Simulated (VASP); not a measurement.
Here is a VASP 6.6.1 calculation.

INCAR

```
SYSTEM = KCaCl3
ALGO = Normal
EDIFF = 1E-6
ENCUT = 520
ISIF = 2
ISMEAR = 0
LASPH = .TRUE.
LCHARG = .FALSE.
LREAL = .FALSE.
LWAVE = .FALSE.
NBANDS = 28
NELM = 100
PREC = Accurate
SIGMA = 0.05
```

KPOINTS

```
k-points
0
G
  4 4 4
  0 0 0
```

Contents of POSCAR:

```
KCaCl3
1.0
    5.8250048400      0.0000000000      0.0000000000
    0.0000000000      5.8250048400      0.0000000000
    0.0000000000      0.0000000000      4.9620411600
K Ca Cl
1 1 3
Direct
    0.0000000000      0.0000000000      0.0000000000
    0.5000000000      0.5000000000      0.5000000000
    0.0000000000      0.5000000000      0.5000000000
    0.5000000000      0.0000000000      0.5000000000
    0.5000000000      0.5000000000      0.0000000000
```

Potentials or basis: VASP PAW LDA potentials, release 64 (K_sv, Ca_sv, Cl).

Command:

```sh
$ cat potpaw_LDA.64/K_sv/POTCAR potpaw_LDA.64/Ca_sv/POTCAR potpaw_LDA.64/Cl/POTCAR > POTCAR
$ mpirun -np 1 vasp_std > vasp.out
```

**Question.** Predict the band gap on the k mesh.

**Answer.** 4.14 eV (least direct gap 4.31 eV).

**Question.** What does it give for the pressure?

**Answer.** -2.5 GPa.

Stress tensor (GPa, compression positive):
```
-4.90  0.00  0.00
 0.00 -4.90  0.00
 0.00  0.00  2.25
```

Caveat: the cell differs from its parent crystal (strain +0.080 along x and y, -0.080 along z); the stress differs along the axes, from -5 to 2 GPa. A k mesh can miss the band edges.

Cost: the LDA single point behind this (5 atoms in its input) took 54 s (wall time) on one MPI rank of Intel Xeon 8481C. The host was shared, so the time is rough.
